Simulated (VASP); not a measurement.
Wanted: the native input for a VASP 6.6.1 run.

| Property | Result |
| --- | --- |
| Task | single point |
| Functional | LDA |
| Potentials or basis | VASP PAW LDA potentials, release 64 (Sc_sv, Cu) |
| Cutoff | 520 eV |
| k mesh | 11 × 11 × 11 |
| Occupations | fermi-dirac, width 0.05 eV |
| Spin | no spin polarisation |
| Dipole correction | no |
| Further INCAR settings | ALGO = Normal; EDIFF = 1e-06; NBANDS = 18 |

The structure of ScCu lies in POSCAR:

```
ScCu
1.0
    3.2560000000      0.0325600000      0.0325600000
    0.0325600000      3.2560000000      0.0325600000
    0.0325600000      0.0325600000      3.2560000000
Sc Cu
1 1
Direct
    0.5000000000      0.5000000000      0.5000000000
    0.0000000000      0.0000000000      0.0000000000
```

This cell differs from its parent crystal: equal xy, yz and zx shear strains of +2 %.

One way to write it, as run:

INCAR

```
ALGO = Normal
EDIFF = 1E-6
ENCUT = 520
ISIF = 2
ISMEAR = -1
LASPH = True
LCHARG = False
LREAL = False
LWAVE = False
NBANDS = 18
NELM = 60
PREC = Accurate
SIGMA = 0.05
```

KPOINTS

```
k-points
0
Gamma
  11 11 11
```

Potentials or basis: VASP PAW LDA potentials, release 64 (Sc_sv, Cu).

Launch:

```console
$ cat potpaw_LDA.64/Sc_sv/POTCAR potpaw_LDA.64/Cu/POTCAR > POTCAR
$ mpirun -np 1 vasp_std > vasp.out
```

Results of the run:

```yaml
Pressure: -6.9 GPa
Band_gap_on_the_k_mesh: zero (bands 11 and 12 overlap by 1.85 eV)
```

Caveat: the cell differs from its parent crystal (equal xy, yz and zx shear strains of +2 %); the cell stands under tension.

Wall time 40 s on 1 thread of Oxide Virtual Turin-like Processor (shared host), peak memory 0.17 GiB.
